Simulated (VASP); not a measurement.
# Cu3O2 (P-6m2) in VASP: a series of runs

The runs below take Cu3O2 through single point, relaxation of cell and atoms, with PBE.

Program: VASP 6.6.1. These are calculated values, not measurements. Logs are shortened: lines on timing, memory, paths and dates and some standing lists are left out, and cuts for length are marked.

### 1 The cell of the first run

It takes space group P-6m2 (No. 187, hexagonal). Conventional cell: a = 3.633 Å, b = 3.633 Å, c = 4.506 Å, α = 90.00°, β = 90.00°, γ = 120.00°. Within 2.9 Å of Cu (site symmetry 3m) lie 5 Cu at 2.18 to 2.40 Å and 6 O at 2.36 to 2.40 Å. Within 2.8 Å of Cu (site symmetry -6m2) lie 5 O at 2.10 to 2.25 Å and 6 Cu at 2.40 Å. Within 3.1 Å of O (site symmetry -6m2) lie 8 Cu at 2.25 to 2.36 Å and 6 O at 3.08 Å. O (site symmetry -6m2) has 9 Cu at 2.10 to 2.40 Å within 2.8 Å.

The cell was generated, and may not be a known phase.

### 2 Single point, PBE, collinear spin

INCAR reads:

```
  PREC = Accurate
  ENCUT = 520
  EDIFF = 1E-6
  ISMEAR = 0
  SIGMA = 0.1
  LREAL = False
  LASPH = True
  NELM = 150
  ALGO = Normal
  ISIF = 2
  LWAVE = False
  LCHARG = False
  ISPIN = 2
  MAGMOM = 1 1 1 0 0
  LORBIT = 11
  LMAXMIX = 4
  GGA = PE
  NBANDS = 34
```

KPOINTS reads:

```
regular mesh
0
Gamma
  6 6 4
```

POSCAR reads:

```
Cu3O2
1.0
    3.6331705000      0.0000000000      0.0000000000
   -1.8165852500      3.1464179500      0.0000000000
    0.0000000000      0.0000000000      4.5063818600
Cu O
3 2
Direct
    0.6666666700      0.3333333300      0.2422697800
    0.6666666700      0.3333333300      0.7577302200
    0.0000000000      0.0000000000      0.5000000000
    0.0000000000      0.0000000000      0.0000000000
    0.3333333300      0.6666666700      0.5000000000
```

Potentials or basis: VASP PAW PBE potentials, release 64 (Cu, O).

The run is started by

```sh
cat potpaw_PBE.64/Cu/POTCAR potpaw_PBE.64/O/POTCAR > POTCAR
mpirun -np 1 vasp_std > vasp.out
```

OUTCAR:

```text
PREC = Accurate
   ENCUT = 520
   EDIFF = 1E-6
   ISMEAR = 0
   LREAL = False
   LASPH = True
   NELM = 150
   ISIF = 2
   ISPIN = 2
   LORBIT = 11
   GGA = PE

 ion  position               nearest neighbor table
   1  0.667  0.333  0.242-   2 2.18   2 2.32   4 2.36   4 2.36   4 2.36   3 2.40   3 2.40   3 2.40

   2  0.667  0.333  0.758-   1 2.18   1 2.32   4 2.36   4 2.36   4 2.36   3 2.40   3 2.40   3 2.40

   3  0.000  0.000  0.500-   5 2.10   5 2.10   5 2.10   4 2.25   4 2.25   1 2.40   2 2.40   2 2.40
                             1 2.40   2 2.40   1 2.40
   4  0.000  0.000  0.000-   3 2.25   3 2.25   1 2.36   2 2.36   1 2.36   2 2.36   1 2.36   2 2.36

   5  0.333  0.667  0.500-   3 2.10   3 2.10   3 2.10

  LATTYP: Found a hexagonal cell.
 ALAT       =     3.6331705000
 C/A-ratio  =     1.2403441732

  Lattice vectors:

 A1 = (   3.6331705000,   0.0000000000,   0.0000000000)
 A2 = (  -1.8165852500,   3.1464179500,   0.0000000000)
 A3 = (   0.0000000000,   0.0000000000,   4.5063818600)

Analysis of symmetry for initial positions (statically):
=====================================================================
 Subroutine PRICEL returns:
 Original cell was already a primitive cell.

 Routine SETGRP: Setting up the symmetry group for a
 hexagonal supercell.

 Subroutine GETGRP returns: Found 12 space group operations
 (whereof 12 operations were pure point group operations)
 out of a pool of 24 trial point group operations.

The static configuration has the point symmetry D_3h.

Analysis of symmetry for dynamics (positions and initial velocities):
=====================================================================
 Subroutine PRICEL returns:
 Original cell was already a primitive cell.

 Routine SETGRP: Setting up the symmetry group for a
 hexagonal supercell.

 Subroutine GETGRP returns: Found 12 space group operations
 (whereof 12 operations were pure point group operations)
 out of a pool of 24 trial point group operations.

The dynamic configuration has the point symmetry D_3h.

Analysis of structural, dynamic, and magnetic symmetry:
=====================================================================
 Subroutine PRICEL returns:
 Original cell was already a primitive cell.

 Routine SETGRP: Setting up the symmetry group for a
 hexagonal supercell.

 Subroutine GETGRP returns: Found 12 space group operations
 (whereof 12 operations were pure point group operations)
 out of a pool of 24 trial point group operations.

The overall configuration has the point symmetry D_3h.

 Subroutine INISYM returns: Found 12 space group operations
 (whereof 12 operations are pure point group operations),
 and found     1 'primitive' translations

----------------------------------------------------------------------------------------

                                     Primitive cell

  volume of cell :      51.5146

  direct lattice vectors                    reciprocal lattice vectors
     3.633170500  0.000000000  0.000000000     0.275241693  0.158910866  0.000000000
    -1.816585250  3.146417950  0.000000000     0.000000000  0.317821731  0.000000000
     0.000000000  0.000000000  4.506381860     0.000000000  0.000000000  0.221907515

  length of vectors
     3.633170500  3.633170501  4.506381860     0.317821731  0.317821731  0.221907515

  position of ions in fractional coordinates (direct lattice)
     0.666666670  0.333333330  0.242269780
     0.666666670  0.333333330  0.757730220
     0.000000000  0.000000000  0.500000000
     0.000000000  0.000000000  0.000000000
     0.333333330  0.666666670  0.500000000

  ion indices of the primitive-cell ions
   primitive index   ion index
                 1           1
                 2           2
                 3           3
                 4           4
                 5           5

----------------------------------------------------------------------------------------

 KPOINTS: regular mesh

Automatic generation of k-mesh.
 Grid dimensions read from file:
 generate k-points for:    6    6    4

 Generating k-lattice:

[... 56 lines left out ...]
[... 26 lines left out ...]
     33      20.7803      0.00000
     34      23.0852      0.00000
[... 664 lines left out ...]
     33      21.8807      0.00000
     34      23.8365      0.00000

 k-point    21 :       0.3333    0.3333    0.5000
  band No.  band energies     occupation
      1     -12.5581      1.00000
      2     -11.6984      1.00000
      3      -1.0498      1.00000
      4      -0.3341      1.00000
      5       0.5362      1.00000
      6       0.9223      1.00000
[... 26 lines left out ...]
     33      21.6329      0.00000
     34      22.5826      0.00000
 Fermi energy:         5.6770734766

 spin component 2

 k-point     1 :       0.0000    0.0000    0.0000
  band No.  band energies     occupation
      1     -12.8290      1.00000
      2     -11.4464      1.00000
      3       0.0673      1.00000
      4       0.0673      1.00000
      5       0.0996      1.00000
      6       1.5580      1.00000
[... 26 lines left out ...]
     33      19.9678      0.00000
     34      20.4511      0.00000

 k-point     2 :       0.1667    0.0000    0.0000
  band No.  band energies     occupation
      1     -12.7135      1.00000
      2     -11.4572      1.00000
      3      -0.3169      1.00000
      4       0.2031      1.00000
      5       0.3238      1.00000
      6       1.4274      1.00000
[... 26 lines left out ...]
     33      20.8101      0.00000
     34      23.1350      0.00000
[... 664 lines left out ...]
     33      21.9073      0.00000
     34      23.8676      0.00000

 k-point    21 :       0.3333    0.3333    0.5000
  band No.  band energies     occupation
      1     -12.2545      1.00000
      2     -11.4465      1.00000
      3      -0.8921      1.00000
      4      -0.1697      1.00000
      5       0.6594      1.00000
      6       1.0367      1.00000
[... 26 lines left out ...]
     33      21.6375      0.00000
     34      22.6136      0.00000

------------------------ aborting loop because EDIFF is reached ----------------------------------------

  FORCE on cell =-STRESS in cart. coord.  units (eV):
  Direction    XX          YY          ZZ          XY          YZ          ZX
  --------------------------------------------------------------------------------------
  -------------------------------------------------------------------------------------
  Total        1.4733232      1.4733232      7.3515820      0.0000000      0.0000000      0.0000000
  in kB       45.8224617     45.8224617    228.6447370      0.0000000      0.0000000      0.0000000
  external PRESSURE =     106.7632201 kB  Pullay stress =       0.0000000 kB

 VOLUME and BASIS-vectors are now :
 -----------------------------------------------------------------------------
  energy-cutoff  :      520.00
  volume of cell :       51.51
      direct lattice vectors                 reciprocal lattice vectors
     3.633170500  0.000000000  0.000000000     0.275241693  0.158910866  0.000000000
    -1.816585250  3.146417950  0.000000000     0.000000000  0.317821731  0.000000000
     0.000000000  0.000000000  4.506381860     0.000000000  0.000000000  0.221907515

 POSITION                                       TOTAL-FORCE (eV/Angst)
 -----------------------------------------------------------------------------------
      1.81659      1.04881      1.09176         0.000000     -0.000000     -0.463765
      1.81659      1.04881      3.41462        -0.000000      0.000000      0.463765
      0.00000      0.00000      2.25319         0.000000     -0.000000      0.000000
      0.00000      0.00000      0.00000         0.000000      0.000000      0.000000
     -0.00000      2.09761      2.25319         0.000000      0.000000      0.000000
 -----------------------------------------------------------------------------------
    total drift:                                0.000011     -0.000006      0.000000

  FREE ENERGIE OF THE ION-ELECTRON SYSTEM (eV)
  ---------------------------------------------------
  free  energy   TOTEN  =       -20.1961406108 eV

  energy  without entropy=      -20.1742566390  energy(sigma->0) =      -20.18519862

 total charge

# of ion       s       p       d       tot
------------------------------------------
    1        0.360   0.304   9.291   9.955
    2        0.360   0.304   9.291   9.955
    3        0.386   0.398   9.226  10.010
    4        1.589   3.234   0.000   4.824
    5        1.596   3.267   0.000   4.864
--------------------------------------------------
tot          4.291   7.508  27.808  39.606

 magnetization (x)

# of ion       s       p       d       tot
------------------------------------------
    1       -0.005  -0.005   0.147   0.137
    2       -0.005  -0.005   0.147   0.137
    3       -0.005  -0.001   0.173   0.166
    4        0.002   0.137   0.000   0.139
    5        0.002   0.168   0.000   0.170
--------------------------------------------------
tot         -0.011   0.294   0.467   0.749
```

Wall time 94 s (1 thread of Intel Xeon 6975P-C (Granite Rapids), shared host); peak memory 0.21 GiB.

Results:

| Quantity | Value |
| --- | --- |
| Free energy | -20.1961 eV |
| Pressure | 10.7 GPa |
| Largest force | 0.464 eV/Å |
| Net moment | 0.77 μB per cell |
| Site moments | Cu +0.14, +0.17 (each value once); O +0.14, +0.17 μB |
| Valence electrons inside the program's atomic spheres | Cu 9.96, 10.01 (each value once); O 4.82, 4.86 |

Forces on the atoms (eV/Å):
```
Cu   0.000  0.000 -0.464
Cu   0.000  0.000  0.464
Cu   0.000  0.000  0.000
O    0.000  0.000  0.000
O    0.000  0.000  0.000
```

Stress tensor (GPa, compression positive):
```
 4.58  0.00  0.00
 0.00  4.58  0.00
 0.00  0.00 22.86
```

Caveat: the stress differs along the axes, from 5 to 23 GPa; a moment this small can come from the mesh or the smearing.

### 3 Single point, PBE, collinear spin

This run uses another cell than the first one, of 11.65 Å³/atom.

INCAR reads:

```
SYSTEM = Cu3O2
PREC = Accurate
ENCUT = 520
EDIFF = 1E-7
ISMEAR = 0
SIGMA = 0.1
LREAL = .FALSE.
LASPH = .TRUE.
NELM = 150
ALGO = Normal
ISIF = 2
LWAVE = .FALSE.
LCHARG = .TRUE.
ISPIN = 2
MAGMOM = 1 1 1 0 0
LORBIT = 11
LMAXMIX = 4
GGA = PE
LELF = .TRUE.
LVHAR = .TRUE.
NBANDS = 34
```

KPOINTS reads:

```
regular mesh
0
G
  6 6 4
  0 0 0
```

POSCAR reads:

```
Cu3O2
1.0
    3.2200842451      0.0000000000      0.0000000000
   -1.6100421226      2.7886747586      0.0000000000
    0.0000000000      0.0000000000      6.4859194206
Cu O
3 2
Direct
    0.6666666667      0.3333333333      0.1809844286
    0.6666666667      0.3333333333      0.8190155714
    0.0000000000      0.0000000000      0.5000000000
    0.0000000000      0.0000000000      0.0000000000
    0.3333333333      0.6666666667      0.5000000000
```

Potentials or basis: VASP PAW PBE potentials, release 64 (Cu, O).

The run is started by

```sh
cat potpaw_PBE.64/Cu/POTCAR potpaw_PBE.64/O/POTCAR > POTCAR
mpirun -np 1 vasp_std > vasp.out
```

It took 1.7 min on 1 thread of Intel Xeon 6975P-C (Granite Rapids), shared host; peak memory 0.22 GiB.

It converged, with:

```yaml
Free_energy: -21.3932 eV
Pressure: 0.5 GPa
Largest_force: 0.037 eV/Å
Net_moment: 0.53 μB per cell
Site_moments: Cu +0.17, +0.02 (each value once); O +0.17, +0.01 μB
Valence_electrons_inside_the_program's_atomic_spheres: Cu 9.78, 10.06 (each value once); O 4.85, 4.95
```

Forces in eV/Å, atoms in the order of the input:
```
Cu   0.000  0.000  0.037
Cu   0.000  0.000 -0.037
Cu   0.000  0.000  0.000
O    0.000  0.000  0.000
O    0.000  0.000  0.000
```

Stress tensor (GPa, compression positive):
```
0.72 0.00 0.00
0.00 0.72 0.00
0.00 0.00 0.20
```

Levels at points of the mesh, in eV from the Fermi level:
Spin up:
| k point | band 19 | band 20 | band 21 | band 22 | band 23 | band 24 | band 25 | band 26 | band 27 | band 28 |
| --- | --- | --- | --- | --- | --- | --- | --- | --- | --- | --- |
| (0.00, 0.00, 0.00) | -0.94 | -0.48 | -0.03 | -0.03 | 0.64 | 0.64 | 3.08 | 3.20 | 10.78 | 11.69 |
| (0.50, 0.00, 0.00) | -1.10 | -1.03 | -0.91 | -0.36 | -0.25 | 3.50 | 3.90 | 4.12 | 5.72 | 8.07 |
| (0.00, 0.00, 0.50) | -1.06 | -0.05 | -0.05 | 0.57 | 0.64 | 0.64 | 0.70 | 5.59 | 7.64 | 12.26 |
| (0.50, 0.00, 0.50) | -0.95 | -0.82 | -0.81 | -0.71 | -0.36 | 2.67 | 3.17 | 5.65 | 5.83 | 8.17 |
Spin down:
```csv
k point,band 20,band 21,band 22,band 23,band 24,band 25
"(0.00, 0.00, 0.00)",-0.35,0.30,0.30,0.68,0.68,3.09
"(0.50, 0.00, 0.00)",-0.88,-0.79,-0.20,0.04,3.54,3.93
"(0.00, 0.00, 0.50)",0.29,0.29,0.60,0.67,0.67,0.79
"(0.50, 0.00, 0.50)",-0.68,-0.68,-0.56,-0.06,2.70,3.20
```

Caveat: the k points lie up to 0.38 Å⁻¹ apart; a moment this small can come from the mesh or the smearing. With open d or f shells a metallic result of PBE can be an artefact of self-interaction; +U or a hybrid may open a gap.

### 4 Relaxation of cell and atoms, PBE, collinear spin

INCAR reads:

```
SYSTEM = Cu3O2
ALGO = Normal
EDIFF = 1E-6
EDIFFG = -0.04
ENCUT = 600
GGA = PE
IBRION = 2
ISIF = 3
ISMEAR = 0
ISPIN = 2
LASPH = .TRUE.
LCHARG = .FALSE.
LMAXMIX = 4
LORBIT = 11
LREAL = .FALSE.
LWAVE = .FALSE.
MAGMOM = 1 1 1 0 0
NELM = 150
NSW = 90
PREC = Accurate
SIGMA = 0.1
```

KPOINTS reads:

```
k-points
0
G
  6 6 4
  0 0 0
```

POSCAR reads:

```
Cu3O2
1.0
    3.6331705000      0.0000000000      0.0000000000
   -1.8165852500      3.1464179500      0.0000000000
    0.0000000000      0.0000000000      4.5063818600
Cu O
3 2
Direct
    0.6666666700      0.3333333300      0.2422697800
    0.6666666700      0.3333333300      0.7577302200
    0.0000000000      0.0000000000      0.5000000000
    0.0000000000      0.0000000000      0.0000000000
    0.3333333300      0.6666666700      0.5000000000
```

The run is started by

```sh
cat potpaw_PBE.64/Cu/POTCAR potpaw_PBE.64/O/POTCAR > POTCAR
mpirun -np 1 vasp_std > vasp.out
```

It took 26 min on 1 thread of Intel Xeon 6975P-C (Granite Rapids), shared host; peak memory 0.24 GiB.

It converged, with:

```yaml
Free_energy: -21.2336 eV
Relaxed_volume: 11.20 Å³/atom
Relaxed_cell: a = 3.283 Å, b = 3.283 Å, c = 6.002 Å, α = 90.00°, β = 90.00°, γ = 120.00°
Space_group_after_relaxing_to_0.1_Å: P-6m2 (No. 187)
Energy_gained_by_relaxing: 206.9 meV/atom
Ionic_steps: 18
Pressure_after_relaxing: -0.2 GPa
Net_moment: 0.60 μB per cell
Site_moments: Cu +0.18, +0.01 (each value once); O +0.19, +0.02 μB
Valence_electrons_inside_the_program's_atomic_spheres: Cu 9.80, 10.05 (each value once); O 4.86, 4.95
```

Forces in eV/Å, atoms in the order of the input:
```
Cu   0.000  0.000  0.002
Cu   0.000  0.000 -0.002
Cu   0.000  0.000  0.000
O    0.000  0.000  0.000
O    0.000  0.000  0.000
```

Stress tensor (GPa, compression positive):
```
-0.20  0.00  0.00
 0.00 -0.20  0.00
 0.00  0.00 -0.07
```

The path:
| step | energy change (eV) | largest force (eV/Å) | pressure (GPa) | volume (Å³) |
| --- | --- | --- | --- | --- |
| 1 | 0.0000 | 0.4633 | 10.76 | 51.51 |
| 2 | -0.2770 | 0.2563 | -4.16 | 56.79 |
| 3 | -0.2773 | 0.2549 | -4.80 | 57.08 |
| 4 | -0.4625 | 0.5136 | -3.09 | 56.16 |
| 5 | -0.7551 | 1.2974 | 6.55 | 52.92 |
| 6 | -0.8518 | 1.1481 | 5.17 | 53.50 |
| 7 | -0.9734 | 0.7385 | 2.63 | 54.81 |
| 8 | -1.0135 | 0.4952 | 1.01 | 55.38 |
| 9 | -1.0275 | 0.1906 | -0.61 | 56.02 |
| 10 | -1.0276 | 0.2134 | -0.66 | 55.97 |
| 11 | -1.0302 | 0.1247 | 0.07 | 55.75 |
| 12 | -1.0309 | 0.0462 | 0.64 | 55.57 |
| 13 | -1.0325 | 0.0162 | 0.37 | 55.71 |
| 14 | -1.0336 | 0.0143 | 0.10 | 55.86 |
| 15 | -1.0338 | 0.0741 | -0.52 | 56.14 |
| 16 | -1.0340 | 0.0453 | -0.02 | 56.00 |
| 17 | -1.0340 | 0.0519 | -0.10 | 56.03 |
| 18 | -1.0345 | 0.0021 | -0.16 | 56.02 |

Final structure:
```xyz
5
Lattice="3.2829 0.0000 0.0000 -1.6414 2.8430 0.0000 0.0000 0.0000 6.0018" Properties=species:S:1:pos:R:3 pbc="T T T"
Cu    1.6414    0.9477    1.1564
Cu    1.6414    0.9477    4.8454
Cu    0.0000    0.0000    3.0009
O     0.0000    0.0000    0.0000
O     0.0000    1.8954    3.0009
```

Levels at points of the mesh, in eV from the Fermi level:
Spin up:
| k point | band 20 | band 21 | band 22 | band 23 | band 24 | band 25 | band 26 | band 27 |
| --- | --- | --- | --- | --- | --- | --- | --- | --- |
| (0.00, 0.00, 0.00) | -0.47 | -0.09 | -0.09 | 0.47 | 0.47 | 3.07 | 4.04 | 10.83 |
| (0.50, 0.00, 0.00) | -0.97 | -0.97 | -0.26 | -0.19 | 3.88 | 4.02 | 4.24 | 6.41 |
| (0.00, 0.00, 0.50) | -0.11 | -0.11 | 0.45 | 0.45 | 0.82 | 1.03 | 6.10 | 8.71 |
| (0.50, 0.00, 0.50) | -0.84 | -0.67 | -0.65 | -0.41 | 2.82 | 3.23 | 5.99 | 6.16 |
Spin down:
| k point | band 20 | band 21 | band 22 | band 23 | band 24 | band 25 |
| --- | --- | --- | --- | --- | --- | --- |
| (0.00, 0.00, 0.00) | -0.32 | 0.24 | 0.24 | 0.53 | 0.53 | 3.08 |
| (0.50, 0.00, 0.00) | -0.83 | -0.81 | -0.05 | 0.11 | 3.93 | 4.07 |
| (0.00, 0.00, 0.50) | 0.26 | 0.26 | 0.48 | 0.48 | 0.93 | 1.08 |
| (0.50, 0.00, 0.50) | -0.65 | -0.51 | -0.47 | -0.08 | 2.87 | 3.27 |

Caveat: a moment this small can come from the mesh or the smearing; a cell axis changed by over 15 % at a fixed basis, so the end point is rough.

### 5 Overview

| task | cell | cutoff (eV) | gap on the mesh (eV) | pressure (GPa) | moment (μB) | largest force (eV/Å) |
| --- | --- | --- | --- | --- | --- | --- |
| single point | a = 3.633, b = 3.633, c = 4.506 Å, angles 90.0, 90.0, 120.0°, 5 atoms, atomic positions A | 520 | none | 10.7 | 0.77 | 0.46 |
| single point | a = 3.220, b = 3.220, c = 6.486 Å, angles 90.0, 90.0, 120.0°, 5 atoms, atomic positions B | 520 | none | 0.5 | 0.53 | 0.04 |
| relaxation of cell and atoms | relaxed from a = 3.633, b = 3.633, c = 4.506 Å, angles 90.0, 90.0, 120.0°, 5 atoms, atomic positions A | 600 | none | -0.2 | 0.60 | - |

Alike in all rows: level PBE; potentials or basis VASP PAW PBE potentials, release 64 (Cu, O); spin collinear; k mesh 6 × 6 × 4; smearing gaussian 0.1 eV.

Caveats: some runs use coarse meshes; a moment this small can come from the mesh or the smearing; the stress differs along the axes, from 5 to 23 GPa (at least some runs); a cell axis changed by over 15 % at a fixed basis, so the end point is rough (at least some runs).

Absolute energies hang on the potentials; compare differences alone.
